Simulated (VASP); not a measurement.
Set up this calculation in VASP 6.6.1, as the native input.

```yaml
Task: single point
Functional: r2SCAN
Potentials_or_basis: VASP PAW PBE potentials, release 64 (Fe)
Cutoff: 660 eV
k_mesh: 14 × 14 × 14
Occupations: methfessel-paxton, width 0.1 eV
Spin: no spin polarisation
Dipole_correction: no
Further_INCAR_settings: ALGO = Normal; EDIFF = 1e-06; NBANDS = 10
```

Fe:

```xyz
1
Lattice="-1.4185 1.4185 1.4185 1.4185 -1.4185 1.4185 1.4185 1.4185 -1.4185" Properties=species:S:1:pos:R:3 pbc="T T T"
Fe    0.0000    0.0000    0.0000
```

These files were run (other wordings do the same):

POSCAR

```
Fe
1.0
   -1.4185376471      1.4185376471      1.4185376471
    1.4185376471     -1.4185376471      1.4185376471
    1.4185376471      1.4185376471     -1.4185376471
Fe
1
Direct
    0.0000000000      0.0000000000      0.0000000000
```

INCAR.step1

```
SYSTEM = Fe
ALGO = Normal
EDIFF = 1E-5
ENCUT = 660
GGA = PE
GGA_COMPAT = .False.
ISMEAR = 1
LASPH = .True.
LCHARG = .False.
LREAL = .False.
LWAVE = .True.
NBANDS = 10
NELM = 120
PREC = Accurate
SIGMA = 0.1
```

INCAR.step2

```
SYSTEM = Fe
ALGO = Normal
EDIFF = 1E-6
ENCUT = 660
GGA_COMPAT = .False.
ISIF = 2
ISMEAR = 1
ISTART = 1
LASPH = .True.
LCHARG = .False.
LMIXTAU = .True.
LREAL = .False.
LWAVE = .False.
METAGGA = R2SCAN
NBANDS = 10
NELM = 120
PREC = Accurate
SIGMA = 0.1
```

KPOINTS

```
k-points
0
Gamma
  14 14 14
  0 0 0
```

Potentials or basis: VASP PAW PBE potentials, release 64 (Fe).

Launch:

```bash
$ cat potpaw_PBE.64/Fe/POTCAR > POTCAR
$ cp INCAR.step1 INCAR
$ mpirun -np 1 vasp_std > vasp.out
$ cp INCAR.step2 INCAR
$ mpirun -np 1 vasp_std > vasp.out
```

Results of the run:

The pressure is -26.6 GPa and the band gap on the k mesh is zero (bands 4 and 5 overlap by 1.67 eV).

Caveat: the cell stands under tension; the PAW data sets were made with another functional, which shifts forces and pressure a little; the run has no spin polarisation.

It took 45 s on 1 thread of Intel Xeon 8481C (shared host), peak memory 0.16 GiB.
